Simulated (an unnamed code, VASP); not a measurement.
# Ge: VASP beside the unnamed code

```xyz
3
Lattice="4.6633 0.0000 0.0000 -2.3317 4.0386 0.0000 0.0000 0.0000 2.6348" Properties=species:S:1:pos:R:3 pbc="T T T"
Ge    4.6633    0.0000    2.6348
Ge    0.0000    2.6924    1.3174
Ge    2.3317    1.3462    1.3174
```

Alike in both runs: task single point; functional LDA; k mesh 9 × 9 × 13; occupations fermi-dirac, width 0.1 eV; no spin polarisation.

|  | VASP | unnamed code |
| --- | --- | --- |
| version | VASP 6.6.1 | unnamed code |
| potentials or method | VASP PAW LDA potentials, release 64 (Ge_d), cutoff 520 eV | plane waves (420 eV) with PAW, scalar-relativistic |
| valence electrons in the cell | 42 | 42 |

The unnamed code gave:

| Property | Result |
| --- | --- |
| pressure (GPa) | 7.8 |
| traceless stress, the component that is largest in VASP (GPa) | 5.15 |

**Question.** Which values does VASP return?

**Answer.** Pressure (GPa): 7.9; traceless stress, the component that is largest in VASP (GPa): 5.14.

LDA's correlation is that of Perdew and Zunger in VASP and of Perdew and Wang (1992) in the unnamed code.

Cost of the runs:

- unnamed code: 4 s of wall time on 2 threads of an Arm Neoverse V1.

Each time is that of a single run on a shared host, so it is rough. A time includes anything else that the run computed. The unnamed code was a development build. These times show the scale of the cost.
